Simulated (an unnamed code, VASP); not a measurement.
# One calculation of ZrO2, two programs

```
Zr O
1.0
     0.00000    2.45895    2.57302
     2.45895    0.00000    2.57302
     2.45895    2.45895    0.00000
Zr O
1 2
Cartesian
  0.0000 0.0000 0.0000
  1.2295 1.2295 1.2865
  3.6884 3.6884 3.8595
```

Change from the starting cell: strain -0.030 along x and y, +0.015 along z, atoms carried along.

Alike in both runs: task single point; functional PBE; k mesh 8 × 8 × 8; occupations gaussian, width 0.05 eV; no spin polarisation.

|  | VASP | unnamed code |
| --- | --- | --- |
| version | VASP 6.6.1 | unnamed code |
| potentials or method | VASP PAW PBE potentials, release 64 (Zr_sv, O), cutoff 520 eV | scalar-relativistic, plane waves, PAW |
| valence electrons in the cell | 24 | 24 |

```tsv
	VASP	unnamed code	unnamed code less VASP
gap on the k mesh at the Fermi level (eV)	3.02	3.03	+0.009
least direct gap on the mesh (eV)	3.56	3.57	+0.008
pressure (GPa)	20.6	20.2	-0.41
traceless stress, the component that is largest in VASP (GPa)	-14.25	-14.25	-0.006
```

Run times:

- unnamed code: 1.7 s of wall time on 1 thread of an Intel Xeon at 2.7 GHz, started by `dft run input.yaml --threads 1 --pin off --max-ram 2560MiB --backend cpu --events-out ev --progress --plain --runs-dir out`.

Each time is that of a single run on a host shared with other jobs, which can slow it. A run may also have computed things that aren't shown. The unnamed code was a development build.
